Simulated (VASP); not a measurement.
# MgO (C222_1) in VASP: relaxation of cell and atoms with PBE

Aim: the relaxation of cell and atoms of MgO with PBE.

Program: VASP 6.6.1. These are calculated values, not measurements. Logs are shortened: lines on timing, memory, paths and dates and some standing lists are left out, and cuts for length are marked.

## (1) The cell of the first run

It takes space group C222_1 (No. 20, orthorhombic). Conventional cell: a = 4.702 Å, b = 4.702 Å, c = 3.325 Å, α = 90.00°, β = 90.00°, γ = 90.00°. Within 2.7 Å of Mg (site symmetry 2) lie 4 O at 2.04 Å and 2 Mg at 2.04 Å. Within 2.7 Å of O (site symmetry 2) lie 4 Mg at 2.04 Å and 2 O at 2.04 Å.

The cell was generated, and may not be a known phase.

## (2) Relaxation of cell and atoms, PBE

INCAR

```
SYSTEM = MgO
  PREC = Accurate
  ENCUT = 840
  EDIFF = 1E-7
  ISMEAR = 0
  SIGMA = 0.1
  LREAL = .FALSE.
  LASPH = .TRUE.
  NELM = 120
  ALGO = Normal
  ISIF = 3
  LWAVE = .FALSE.
  LCHARG = .FALSE.
  GGA = PE
  IBRION = 2
  NSW = 90
  EDIFFG = -0.04
  GGA_COMPAT = .FALSE.
  NELMIN = 4
```

KPOINTS

```
Automatic mesh
0
G
  6 6 6
  0 0 0
```

POSCAR

```
MgO
1.0
    2.3511481200     -2.3511481200      0.0000000000
    2.3511481200      2.3511481200      0.0000000000
    0.0000000000      0.0000000000      3.3250255600
Mg O
2 2
Direct
    0.6250000000      0.6250000000      0.0000000000
    0.3750000000      0.3750000000      0.5000000000
    0.8750000000      0.1250000000      0.2500000000
    0.1250000000      0.8750000000      0.7500000000
```

Potentials or basis: VASP PAW PBE potentials, release 64 (Mg_sv, O).

Command:

```
$ cat potpaw_PBE.64/Mg_sv/POTCAR potpaw_PBE.64/O/POTCAR > POTCAR
$ mpirun -np 1 vasp_std > vasp.out
```

OUTCAR:

```text
SYSTEM = MgO
   PREC = Accurate
   ENCUT = 840
   EDIFF = 1E-7
   ISMEAR = 0
   LREAL = .FALSE.
   LASPH = .TRUE.
   NELM = 120
   ISIF = 3
   GGA = PE
   IBRION = 2
   NSW = 90
   EDIFFG = -0.04
   NELMIN = 4

 ion  position               nearest neighbor table
   1  0.625  0.625  0.000-   3 2.04   4 2.04   3 2.04   4 2.04   2 2.04   2 2.04
   2  0.375  0.375  0.500-   3 2.04   4 2.04   4 2.04   3 2.04   1 2.04   1 2.04
   3  0.875  0.125  0.250-   1 2.04   2 2.04   1 2.04   2 2.04
   4  0.125  0.875  0.750-   1 2.04   2 2.04   2 2.04   1 2.04

  LATTYP: Found a simple cubic cell.
 ALAT       =     3.3250255585

  Lattice vectors:

 A1 = (   2.3511481200,  -2.3511481200,   0.0000000000)
 A2 = (   2.3511481200,   2.3511481200,   0.0000000000)
 A3 = (   0.0000000000,   0.0000000000,   3.3250255600)

Analysis of symmetry for initial positions (statically):
=====================================================================
 Subroutine PRICEL returns:
 Original cell was already a primitive cell.

 Routine SETGRP: Setting up the symmetry group for a
 simple cubic supercell.

 Subroutine GETGRP returns: Found  4 space group operations
 (whereof  2 operations were pure point group operations)
 out of a pool of 48 trial point group operations.

The static configuration has the point symmetry C_2 .
 The point group associated with its full space group is D_2 .

Analysis of symmetry for dynamics (positions and initial velocities):
=====================================================================
 Subroutine PRICEL returns:
 Original cell was already a primitive cell.

 Routine SETGRP: Setting up the symmetry group for a
 simple cubic supercell.

 Subroutine GETGRP returns: Found  4 space group operations
 (whereof  2 operations were pure point group operations)
 out of a pool of 48 trial point group operations.

The dynamic configuration has the point symmetry C_2 .
 The point group associated with its full space group is D_2 .

 Subroutine INISYM returns: Found  4 space group operations
 (whereof  2 operations are pure point group operations),
 and found     1 'primitive' translations

----------------------------------------------------------------------------------------

                                     Primitive cell

  volume of cell :      36.7608

  direct lattice vectors                    reciprocal lattice vectors
     2.351148120 -2.351148120  0.000000000     0.212662059 -0.212662059  0.000000000
     2.351148120  2.351148120  0.000000000     0.212662059  0.212662059  0.000000000
     0.000000000  0.000000000  3.325025560     0.000000000  0.000000000  0.300749568

  length of vectors
     3.325025558  3.325025558  3.325025560     0.300749568  0.300749568  0.300749568

  position of ions in fractional coordinates (direct lattice)
     0.625000000  0.625000000  0.000000000
     0.375000000  0.375000000  0.500000000
     0.875000000  0.125000000  0.250000000
     0.125000000  0.875000000  0.750000000

  ion indices of the primitive-cell ions
   primitive index   ion index
                 1           1
                 2           2
                 3           3
                 4           4

----------------------------------------------------------------------------------------

 KPOINTS: Automatic mesh

Automatic generation of k-mesh.
 Grid dimensions read from file:
 generate k-points for:    6    6    6

 Generating k-lattice:

  Cartesian coordinates                     Fractional coordinates (reciprocal lattice)
     0.035443676 -0.035443676  0.000000000     0.166666667  0.000000000  0.000000000
     0.035443676  0.035443676  0.000000000     0.000000000  0.166666667  0.000000000
     0.000000000  0.000000000  0.050124928     0.000000000  0.000000000  0.166666667

  Length of vectors
     0.050124928  0.050124928  0.050124928

  Shift w.r.t. Gamma in fractional coordinates (k-lattice)
     0.000000000  0.000000000  0.000000000

 Subroutine IBZKPT returns following result:
 ===========================================

 Found     52 irreducible k-points:

 Following reciprocal coordinates:
            Coordinates               Weight
  0.000000  0.000000  0.000000      1.000000
  0.166667  0.000000  0.000000      4.000000
  0.000000  0.000000  0.166667      2.000000
  0.333333  0.000000  0.000000      4.000000
  0.000000  0.000000  0.333333      2.000000
  0.500000  0.000000  0.000000      2.000000
[... 16 lines left out ...]
  0.333333  0.000000  0.500000      4.000000
  0.500000  0.500000  0.000000      1.000000
 [... further k-points ...]
   k-points           NKPTS =     52   k-points in BZ     NKDIM =     52   number of bands    NBANDS=     20
   number of dos      NEDOS =    301   number of ions     NIONS =      4
   total plane-waves  NPLWV =  32768
   dimension x,y,z NGX =    32 NGY =   32 NGZ =   32
   dimension x,y,z NGXF=    64 NGYF=   64 NGZF=   64
   ions per type =               2   2
   NGX,Y,Z   is equivalent  to a cutoff of  16.00, 16.00, 16.00 a.u.
   NGXF,Y,Z  is equivalent  to a cutoff of  32.00, 32.00, 32.00 a.u.
 SYSTEM =  MgO
   PREC   = accura    normal or accurate (medium, high low for compatibility)
   ISTART =      0    job   : 0-new  1-cont  2-samecut
   ICHARG =      2    charge: 1-file 2-atom 10-const
   ISPIN  =      1    spin polarized calculation?
   LNONCOLLINEAR =      F non collinear calculations
   LSORBIT =      F    spin-orbit coupling
   LASPH  =      T    aspherical Exc in radial PAW
   ENCUT  =  840.0 eV  61.74 Ry    7.86 a.u.   7.86  7.86  7.86*2*pi/ulx,y,z
   NELM   =    120;   NELMIN=  4; NELMDL= -5     # of ELM steps
   EDIFF  = 0.1E-06   stopping-criterion for ELM
   LREAL  =      F    real-space projection
   EDIFFG = -.4E-01   stopping-criterion for IOM
   NSW    =     90    number of steps for IOM
   IBRION =      2    ionic relax: 0-MD 1-quasi-New 2-CG
   NFREE  =      1    steps in history (QN), initial steepest desc. (CG)
   ISIF   =      3    stress and relaxation
   ISYM   =      2    0-nonsym 1-usesym 2-fastsym
   POTIM  = 0.5000    time-step for ionic-motion
   TEBEG  =    0.0;   TEEND  =   0.0 temperature during run
   PSTRESS=    0.0 pullay stress
   NELECT =      32.0000    total number of electrons
   NUPDOWN=      -1.0000    fix difference up-down
   EMIN   =  10.00;   EMAX   =-10.00  energy-range for DOS
   EFERMI =   0.00;   METHOD = LEGACY
   ISMEAR =     0;   SIGMA  =   0.10  broadening in eV -4-tet -1-fermi 0-gaus
   EFERMI_NEDOS =   21; number of points for ismear=-14 and -15
   IALGO  =     38    algorithm
   IMIX   =      4    mixing-type and parameters
     AMIX     =   0.40;   BMIX     =  1.00
     AMIX_MAG =   1.60;   BMIX_MAG =  1.00
  volume/ion in A,a.u.               =       9.19        62.02
  Fermi-wavevector in a.u.,A,eV,Ry     =   1.563135  2.953897 33.244355  2.443391
  Thomas-Fermi vector in A             =   2.665951
   LORBIT       =      0    0 simple, 1 ext, 2 COOP (PROOUT), +10 PAW based schemes
   GGA     = PE    functional components
   LHFCALC =     F    Hartree Fock is set to
   AEXX    =    0.0000 exact exchange contribution
   IVDW    =     0    specifies the selected vdW correction
   LEPSILON=     F    determine dielectric tensor
   LRPA    =     F    only Hartree local field effects (RPA)
 conjugate gradient relaxation of ions
 non-spin polarized calculation
 Gauss-broadening in eV      SIGMA  =   0.10
  energy-cutoff  :      840.00
  volume of cell :       36.76
 maximum number of plane-waves:      2054
   NGX = 15   NGY = 15   NGZ = 15

--------------------------------------- Ionic step        1  -------------------------------------------

 number of electron      32.0000001 magnetization

 Free energy of the ion-electron system (eV)
  ---------------------------------------------------
  ext. energy  EPLUGINS =         0.00000000
  ---------------------------------------------------
  free energy    TOTEN  =       -14.18831816 eV

  energy without entropy =      -14.18768932  energy(sigma->0) =      -14.18800374

------------------------ aborting loop because EDIFF is reached ----------------------------------------

  FORCE on cell =-STRESS in cart. coord.  units (eV):
  Direction    XX          YY          ZZ          XY          YZ          ZX
  --------------------------------------------------------------------------------------
  -------------------------------------------------------------------------------------
  Total        4.8628465      1.3277057     27.2629216      0.0000000      0.0000000      0.0000000
  in kB      211.9415839     57.8665293   1188.2231594      0.0000000      0.0000000      0.0000000
  external PRESSURE =     486.0104242 kB  Pullay stress =       0.0000000 kB
[... 95 lines left out ...]
  FREE ENERGIE OF THE ION-ELECTRON SYSTEM (eV)
  ---------------------------------------------------
  free  energy   TOTEN  =       -22.5444270114 eV

  energy  without entropy=      -22.5444270114  energy(sigma->0) =      -22.54442701

 E-fermi :   1.3136     XC(G=0):  -9.9881

 val. band max:        0.7469372963   @ k =   0.0000   0.0000   0.0000
 cond. band min:       4.1806297773   @ k =   0.0000   0.0000   0.0000
 fundamental gap:      3.4336924810
 Fermi energy:         1.3135749637

 k-point     1 :       0.0000    0.0000    0.0000
  band No.  band energies     occupation
      1     -70.9519      2.00000
      2     -70.9474      2.00000
      3     -37.7600      2.00000
      4     -37.7356      2.00000
      5     -37.7113      2.00000
      6     -37.7012      2.00000
[... 12 lines left out ...]
     19      11.9474      0.00000
[... 513 lines left out ...]
      4     -37.7409      2.00000
      5     -37.7387      2.00000
      6     -37.7180      2.00000
[... 12 lines left out ...]
     19      12.0285      0.00000
     20      12.1663      0.00000

 [... further k-points ...]

 E-fermi :   1.1867     XC(G=0): -10.0254

 val. band max:        0.7797712925   @ k =   0.0000   0.0000   0.0000
 cond. band min:       4.2757503333   @ k =   0.0000   0.0000   0.0000
 fundamental gap:      3.4959790408
 Fermi energy:         1.1867191382

 k-point     1 :       0.0000    0.0000    0.0000
  band No.  band energies     occupation
      1     -70.8681      2.00000
      2     -70.8634      2.00000
      3     -37.6765      2.00000
      4     -37.6510      2.00000
      5     -37.6276      2.00000
      6     -37.6173      2.00000
[... 12 lines left out ...]
     19      12.0468      0.00000
[... 513 lines left out ...]
      4     -37.6564      2.00000
      5     -37.6561      2.00000
      6     -37.6346      2.00000
[... 12 lines left out ...]
     19      12.1298      0.00000
     20      12.2500      0.00000

 [... further k-points ...]

[... ionic steps 4 to 13 ...]

--------------------------------------- Ionic step       14  -------------------------------------------

 number of electron      32.0000016 magnetization

------------------------ aborting loop because EDIFF is reached ----------------------------------------

  FORCE on cell =-STRESS in cart. coord.  units (eV):
  Direction    XX          YY          ZZ          XY          YZ          ZX
  --------------------------------------------------------------------------------------
  -------------------------------------------------------------------------------------
  Total        0.0057862      0.0447546     -0.0461278      0.0000000      0.0000000      0.0000000
  in kB        0.1903718      1.4724713     -1.5176532      0.0000000      0.0000000      0.0000000
  external PRESSURE =       0.0483966 kB  Pullay stress =       0.0000000 kB
[... 61 lines left out ...]
  energy  without entropy=      -23.2633506213  energy(sigma->0) =      -23.26335062

--------------------------------------- Ionic step       16  -------------------------------------------

 number of electron      31.9999999 magnetization

 Free energy of the ion-electron system (eV)
  ---------------------------------------------------
  ext. energy  EPLUGINS =         0.00000000
  ---------------------------------------------------
  free energy    TOTEN  =       -23.26365831 eV

  energy without entropy =      -23.26365831  energy(sigma->0) =      -23.26365831

 E-fermi :   0.9886     XC(G=0):  -9.8495

 val. band max:        0.5277794410   @ k =   0.0000   0.0000   0.0000
 cond. band min:       3.9605082636   @ k =   0.0000   0.0000   0.0000
 fundamental gap:      3.4327288226
 Fermi energy:         0.9885910320

 k-point     1 :       0.0000    0.0000    0.0000
  band No.  band energies     occupation
      1     -71.1686      2.00000
      2     -71.1661      2.00000
      3     -37.9700      2.00000
      4     -37.9354      2.00000
      5     -37.9349      2.00000
      6     -37.9318      2.00000
[... 12 lines left out ...]
     19      11.7182      0.00000
[... 513 lines left out ...]
      4     -37.9573      2.00000
      5     -37.9463      2.00000
      6     -37.9462      2.00000
[... 12 lines left out ...]
     19      11.8534      0.00000
     20      11.8558      0.00000

 [... further k-points ...]

------------------------ aborting loop because EDIFF is reached ----------------------------------------

  FORCE on cell =-STRESS in cart. coord.  units (eV):
  Direction    XX          YY          ZZ          XY          YZ          ZX
  --------------------------------------------------------------------------------------
  -------------------------------------------------------------------------------------
  Total       -0.0361373     -0.0632967     -0.0167359      0.0000000      0.0000000      0.0000000
  in kB       -1.1872503     -2.0795426     -0.5498390      0.0000000      0.0000000      0.0000000
  external PRESSURE =      -1.2722106 kB  Pullay stress =       0.0000000 kB
[... 19 lines left out ...]
  FREE ENERGIE OF THE ION-ELECTRON SYSTEM (eV)
  ---------------------------------------------------
  free  energy   TOTEN  =       -23.2636583136 eV

  energy  without entropy=      -23.2636583136  energy(sigma->0) =      -23.26365831

 reached required accuracy - stopping structural energy minimisation
```

It took 12 min on 1 thread of AMD EPYC 7R43 (Zen 3), shared host; peak memory 0.19 GiB.

Results:

```yaml
Free_energy: -23.2637 eV
Relaxed_volume: 12.19 Å³/atom
Relaxed_cell: a = 3.316 Å, b = 3.316 Å, c = 4.434 Å, α = 90.00°, β = 90.00°, γ = 90.08°
Space_group_after_relaxing_to_0.1_Å: I-4m2 (No. 119)
Energy_gained_by_relaxing: 2268.8 meV/atom
Ionic_steps: 16
Pressure_after_relaxing: -0.1 GPa
Largest_force_after_relaxing: 0.013 eV/Å
Band_gap_on_the_k_mesh: 3.43 eV
```

Forces on the atoms (eV/Å):
```
Mg  -0.011  0.000  0.000
Mg   0.011  0.000  0.000
O    0.000 -0.013  0.000
O    0.000  0.013  0.000
```

Step by step:
```
step  energy change (eV)  largest force (eV/Å)  pressure (GPa)  volume (Å³)
   1              0.0000                7.5946           48.60        36.76
   2             -8.2651                1.5770           -9.28        52.54
   3             -8.3561                1.3749          -11.15        53.83
   4             -8.3955                1.0002          -14.91        56.43
   5             -8.3967                1.2106          -12.74        54.93
   6             -8.9241                0.5927            2.78        47.42
   7             -8.9252                0.5561            3.97        47.02
   8             -9.0157                0.3557            1.95        47.82
   9             -9.0595                0.1110           -0.89        48.88
  10             -9.0687                0.0041            0.55        48.41
  11             -9.0693                0.0353            1.04        48.24
  12             -9.0736                0.0687           -0.21        48.77
  13             -9.0736                0.0712           -0.30        48.81
  14             -9.0748                0.0413            0.00        48.70
  15             -9.0750                0.0495            0.22        48.62
  16             -9.0753                0.0132           -0.13        48.77
```

Final structure:
```
Mg O
1.0
     2.34354   -2.34665    0.00000
     2.34354    2.34665    0.00000
     0.00000    0.00000    4.43378
Mg O
2 2
Cartesian
  3.5174 0.0000 4.4338
  1.1696 0.0000 2.2169
  2.3435 -1.1711 1.1084
  2.3435 1.1711 3.3253
```

Caveat: the volume moved by over 15 % at a fixed basis, so the end points are rough.
